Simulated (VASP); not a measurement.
# RuN2 (Pnnm) in VASP: single point with LDA

Aim: the single point of RuN2 with LDA.

Program: VASP 6.6.1. These are calculated values, not measurements. Logs are shortened: lines on timing, memory, paths and dates and some standing lists are left out, and cuts for length are marked.

### Step 1. The cell of the first run

It takes space group Pnnm (No. 58, orthorhombic). Conventional cell: a = 4.113 Å, b = 4.931 Å, c = 2.717 Å, α = 90.00°, β = 90.00°, γ = 90.00°. Ru (site symmetry 2/m) has 6 N at 2.08 to 2.12 Å and 2 Ru at 2.72 Å within 2.8 Å. Within 1.8 Å of N (site symmetry m) lie 1 N at 1.34 Å.

### Step 2. Single point, LDA

INCAR

```
  PREC = Accurate
  ENCUT = 520
  EDIFF = 1E-6
  ISMEAR = -1
  SIGMA = 0.1
  LREAL = F
  LASPH = T
  NELM = 60
  ALGO = Normal
  ISIF = 2
  LWAVE = F
  LCHARG = T
  LELF = T
  LVHAR = T
  NBANDS = 33
```

KPOINTS

```
Automatic mesh
0
Gamma
  6 5 8
```

POSCAR

```
RuN2
1.0
    4.1132220000      0.0000000000      0.0000000000
    0.0000000000      4.9313010000      0.0000000000
    0.0000000000      0.0000000000      2.7170920000
Ru N
2 4
Direct
    0.0000000000      0.0000000000      0.0000000000
    0.5000000000      0.5000000000      0.5000000000
    0.3793930000      0.9088430000      0.5000000000
    0.1206070000      0.4088430000      0.0000000000
    0.6206070000      0.0911570000      0.5000000000
    0.8793930000      0.5911570000      0.0000000000
```

Potentials or basis: VASP PAW LDA potentials, release 64 (Ru_pv, N).

Run with:

```console
> cat potpaw_LDA.64/Ru_pv/POTCAR potpaw_LDA.64/N/POTCAR > POTCAR
> mpirun -np 1 vasp_std > vasp.out
```

OUTCAR:

```text
PREC = Accurate
   ENCUT = 520
   EDIFF = 1E-6
   ISMEAR = -1
   LREAL = F
   LASPH = T
   NELM = 60
   ISIF = 2

 ion  position               nearest neighbor table
   1  0.000  0.000  0.000-   4 2.08   6 2.08   5 2.12   3 2.12   3 2.12   5 2.12
   2  0.500  0.500  0.500-   3 2.08   5 2.08   4 2.12   6 2.12   4 2.12   6 2.12
   3  0.379  0.909  0.500-   5 1.34   2 2.08   1 2.12   1 2.12
   4  0.121  0.409  0.000-   6 1.34   1 2.08   2 2.12   2 2.12
   5  0.621  0.091  0.500-   3 1.34   2 2.08   1 2.12   1 2.12
   6  0.879  0.591  0.000-   4 1.34   1 2.08   2 2.12   2 2.12

  LATTYP: Found a simple orthorhombic cell.
 ALAT       =     2.7170920000
 B/A-ratio  =     1.5138324356
 C/A-ratio  =     1.8149186704

  Lattice vectors:

 A1 = (   0.0000000000,   0.0000000000,   2.7170920000)
 A2 = (   4.1132220000,   0.0000000000,   0.0000000000)
 A3 = (   0.0000000000,   4.9313010000,   0.0000000000)

Analysis of symmetry for initial positions (statically):
=====================================================================
 Subroutine PRICEL returns:
 Original cell was already a primitive cell.

 Routine SETGRP: Setting up the symmetry group for a
 simple orthorhombic supercell.

 Subroutine GETGRP returns: Found  8 space group operations
 (whereof  4 operations were pure point group operations)
 out of a pool of  8 trial point group operations.

The static configuration has the point symmetry C_2h.
 The point group associated with its full space group is D_2h.

Analysis of symmetry for dynamics (positions and initial velocities):
=====================================================================
 Subroutine PRICEL returns:
 Original cell was already a primitive cell.

 Routine SETGRP: Setting up the symmetry group for a
 simple orthorhombic supercell.

 Subroutine GETGRP returns: Found  8 space group operations
 (whereof  4 operations were pure point group operations)
 out of a pool of  8 trial point group operations.

The dynamic configuration has the point symmetry C_2h.
 The point group associated with its full space group is D_2h.

 Subroutine INISYM returns: Found  8 space group operations
 (whereof  4 operations are pure point group operations),
 and found     1 'primitive' translations

----------------------------------------------------------------------------------------

                                     Primitive cell

  volume of cell :      55.1122

  direct lattice vectors                    reciprocal lattice vectors
     4.113222000  0.000000000  0.000000000     0.243118412  0.000000000  0.000000000
     0.000000000  4.931301000  0.000000000     0.000000000  0.202786242  0.000000000
     0.000000000  0.000000000  2.717092000     0.000000000  0.000000000  0.368040537

  length of vectors
     4.113222000  4.931301000  2.717092000     0.243118412  0.202786242  0.368040537

  position of ions in fractional coordinates (direct lattice)
     0.000000000  0.000000000  0.000000000
     0.500000000  0.500000000  0.500000000
     0.379393000  0.908843000  0.500000000
     0.120607000  0.408843000  0.000000000
     0.620607000  0.091157000  0.500000000
     0.879393000  0.591157000  0.000000000

  ion indices of the primitive-cell ions
   primitive index   ion index
                 1           1
                 2           2
                 3           3
                 4           4
                 5           5
                 6           6

----------------------------------------------------------------------------------------

 KPOINTS: Automatic mesh

Automatic generation of k-mesh.
 Grid dimensions read from file:
 generate k-points for:    6    5    8

 Generating k-lattice:

  Cartesian coordinates                     Fractional coordinates (reciprocal lattice)
     0.040519735  0.000000000  0.000000000     0.166666667  0.000000000  0.000000000
     0.000000000  0.040557248  0.000000000     0.000000000  0.200000000  0.000000000
     0.000000000  0.000000000  0.046005067     0.000000000  0.000000000  0.125000000

  Length of vectors
     0.040519735  0.040557248  0.046005067

  Shift w.r.t. Gamma in fractional coordinates (k-lattice)
     0.000000000  0.000000000  0.000000000

 Subroutine IBZKPT returns following result:
 ===========================================

 Found     60 irreducible k-points:

 Following reciprocal coordinates:
            Coordinates               Weight
  0.000000  0.000000  0.000000      1.000000
  0.166667  0.000000  0.000000      2.000000
  0.333333  0.000000  0.000000      2.000000
  0.500000  0.000000  0.000000      1.000000
  0.000000  0.200000  0.000000      2.000000
  0.166667  0.200000  0.000000      4.000000
[... 16 lines left out ...]
  0.333333  0.400000  0.125000      8.000000
  0.500000  0.400000  0.125000      4.000000
 [... further k-points ...]
   k-points           NKPTS =     60   k-points in BZ     NKDIM =     60   number of bands    NBANDS=     33
   number of dos      NEDOS =    301   number of ions     NIONS =      6
   total plane-waves  NPLWV =  25600
   dimension x,y,z NGX =    32 NGY =   40 NGZ =   20
   dimension x,y,z NGXF=    64 NGYF=   80 NGZF=   40
   ions per type =               2   4
   NGX,Y,Z   is equivalent  to a cutoff of  12.93, 13.48, 12.24 a.u.
   NGXF,Y,Z  is equivalent  to a cutoff of  25.87, 26.97, 24.47 a.u.
 SYSTEM =  unknown system
   PREC   = accura    normal or accurate (medium, high low for compatibility)
   ISTART =      0    job   : 0-new  1-cont  2-samecut
   ICHARG =      2    charge: 1-file 2-atom 10-const
   ISPIN  =      1    spin polarized calculation?
   LNONCOLLINEAR =      F non collinear calculations
   LSORBIT =      F    spin-orbit coupling
   LASPH  =      T    aspherical Exc in radial PAW
   ENCUT  =  520.0 eV  38.22 Ry    6.18 a.u.   7.65  9.17  5.05*2*pi/ulx,y,z
   NELM   =     60;   NELMIN=  2; NELMDL= -5     # of ELM steps
   EDIFF  = 0.1E-05   stopping-criterion for ELM
   LREAL  =      F    real-space projection
   EDIFFG = 0.1E-04   stopping-criterion for IOM
   NSW    =      0    number of steps for IOM
   IBRION =     -1    ionic relax: 0-MD 1-quasi-New 2-CG
   NFREE  =      0    steps in history (QN), initial steepest desc. (CG)
   ISIF   =      2    stress and relaxation
   ISYM   =      2    0-nonsym 1-usesym 2-fastsym
   POTIM  = 0.5000    time-step for ionic-motion
   TEBEG  =    0.0;   TEEND  =   0.0 temperature during run
   PSTRESS=    0.0 pullay stress
   NELECT =      48.0000    total number of electrons
   NUPDOWN=      -1.0000    fix difference up-down
   EMIN   =  10.00;   EMAX   =-10.00  energy-range for DOS
   EFERMI =   0.00;   METHOD = LEGACY
   ISMEAR =    -1;   SIGMA  =   0.10  broadening in eV -4-tet -1-fermi 0-gaus
   EFERMI_NEDOS =   21; number of points for ismear=-14 and -15
   IALGO  =     38    algorithm
   IMIX   =      4    mixing-type and parameters
     AMIX     =   0.40;   BMIX     =  1.00
     AMIX_MAG =   1.60;   BMIX_MAG =  1.00
  volume/ion in A,a.u.               =       9.19        61.99
  Fermi-wavevector in a.u.,A,eV,Ry     =   1.563409  2.954414 33.256004  2.444247
  Thomas-Fermi vector in A             =   2.666184
   LORBIT       =      0    0 simple, 1 ext, 2 COOP (PROOUT), +10 PAW based schemes
   GGA     = CA    functional components
   LHFCALC =     F    Hartree Fock is set to
   AEXX    =    0.0000 exact exchange contribution
   IVDW    =     0    specifies the selected vdW correction
   LEPSILON=     F    determine dielectric tensor
   LRPA    =     F    only Hartree local field effects (RPA)
 non-spin polarized calculation
  energy-cutoff  :      520.00
  volume of cell :       55.11
 maximum number of plane-waves:      1506
 NGX is ok and might be reduce to    32

 number of electron      48.0000008 magnetization

 Free energy of the ion-electron system (eV)
  ---------------------------------------------------
  ext. energy  EPLUGINS =         0.00000000
  ---------------------------------------------------
  free energy    TOTEN  =       -56.85438716 eV

  energy without entropy =      -56.76890495  energy(sigma->0) =      -56.81164605

 E-fermi :   9.1657     XC(G=0): -13.5016

 val. band max:        9.1633321527   @ k =   0.1667   0.4000   0.0000
 cond. band min:       9.1879277461   @ k =   0.1667   0.0000   0.1250
 fundamental gap:      0.0245955934
 Fermi energy:         9.1657272078

 k-point     1 :       0.0000    0.0000    0.0000
  band No.  band energies     occupation
      1     -33.4275      2.00000
      2     -33.4129      2.00000
      3     -33.4055      2.00000
      4     -33.3887      2.00000
      5     -33.1871      2.00000
      6     -33.1409      2.00000
[... 25 lines left out ...]
     32      17.3123      0.00000
     33      17.5435      0.00000

 k-point     2 :       0.1667    0.0000    0.0000
  band No.  band energies     occupation
      1     -33.4264      2.00000
      2     -33.4137      2.00000
      3     -33.4055      2.00000
      4     -33.3903      2.00000
      5     -33.1858      2.00000
      6     -33.1452      2.00000
[... 25 lines left out ...]
     32      17.5657      0.00000
     33      18.8875      0.00000

 k-point     3 :       0.3333    0.0000    0.0000
  band No.  band energies     occupation
      1     -33.4234      2.00000
      2     -33.4161      2.00000
      3     -33.4044      2.00000
      4     -33.3948      2.00000
      5     -33.1804      2.00000
      6     -33.1562      2.00000
[... 25 lines left out ...]
     32      17.9734      0.00000
     33      19.2707      0.00000

 k-point     4 :       0.5000    0.0000    0.0000
  band No.  band energies     occupation
      1     -33.4196      2.00000
      2     -33.4196      2.00000
      3     -33.4005      2.00000
      4     -33.4005      2.00000
      5     -33.1697      2.00000
      6     -33.1697      2.00000
[... 673 lines left out ...]
     32      17.7340      0.00000
     33      20.0855      0.00000

 k-point    23 :       0.3333    0.4000    0.1250
  band No.  band energies     occupation
      1     -33.5008      2.00000
      2     -33.4988      2.00000
      3     -33.3945      2.00000
      4     -33.3906      2.00000
      5     -33.1603      2.00000
      6     -33.1531      2.00000
[... 25 lines left out ...]
     32      18.2454      0.00000
     33      19.4533      0.00000

 k-point    24 :       0.5000    0.4000    0.1250
  band No.  band energies     occupation
      1     -33.4995      2.00000
      2     -33.4995      2.00000
      3     -33.3959      2.00000
      4     -33.3959      2.00000
      5     -33.1556      2.00000
      6     -33.1556      2.00000
[... 25 lines left out ...]
     32      18.1005      0.00000
     33      19.1332      0.00000

 [... further k-points ...]

------------------------ aborting loop because EDIFF is reached ----------------------------------------

  FORCE on cell =-STRESS in cart. coord.  units (eV):
  Direction    XX          YY          ZZ          XY          YZ          ZX
  --------------------------------------------------------------------------------------
  -------------------------------------------------------------------------------------
  Total       -6.5280804     -6.9687651     -5.5883180      0.0000000      0.0000000      0.0000000
  in kB     -189.7789651   -202.5901853   -162.4589659      0.0000000      0.0000000      0.0000000
  external PRESSURE =    -184.9427054 kB  Pullay stress =       0.0000000 kB

 VOLUME and BASIS-vectors are now :
 -----------------------------------------------------------------------------
  energy-cutoff  :      520.00
  volume of cell :       55.11
      direct lattice vectors                 reciprocal lattice vectors
     4.113222000  0.000000000  0.000000000     0.243118412  0.000000000  0.000000000
     0.000000000  4.931301000  0.000000000     0.000000000  0.202786242  0.000000000
     0.000000000  0.000000000  2.717092000     0.000000000  0.000000000  0.368040537

 POSITION                                       TOTAL-FORCE (eV/Angst)
 -----------------------------------------------------------------------------------
      0.00000      0.00000      0.00000         0.000000      0.000000      0.000000
      2.05661      2.46565      1.35855         0.000000      0.000000      0.000000
      1.56053      4.48178      1.35855        -0.165327      0.066940      0.000000
      0.49608      2.01613      0.00000         0.165327      0.066940     -0.000000
      2.55269      0.44952      1.35855         0.165327     -0.066940     -0.000000
      3.61714      2.91517      0.00000        -0.165327     -0.066940      0.000000
 -----------------------------------------------------------------------------------
    total drift:                               -0.000000     -0.000000     -0.000000

  FREE ENERGIE OF THE ION-ELECTRON SYSTEM (eV)
  ---------------------------------------------------
  free  energy   TOTEN  =       -56.8543871565 eV

  energy  without entropy=      -56.7689049457  energy(sigma->0) =      -56.81164605
```

Wall time 84 s (1 thread of Intel Xeon (Emerald Rapids), shared host); peak memory 0.2 GiB.

Results:

| Quantity | Value |
| --- | --- |
| Free energy | -56.8544 eV |
| Pressure | -18.5 GPa |
| Largest force | 0.178 eV/Å |
| Band gap on the k mesh | zero (bands 24 and 25 overlap by 0.83 eV) |

Forces in eV/Å, atoms in the order of the input:
```
Ru   0.000  0.000  0.000
Ru   0.000  0.000  0.000
N   -0.165  0.067  0.000
N    0.165  0.067  0.000
N    0.165 -0.067  0.000
N   -0.165 -0.067  0.000
```

Caveat: the cell stands under tension.

The gap in the log of VASP goes by the Fermi energy; the results here count the filled bands.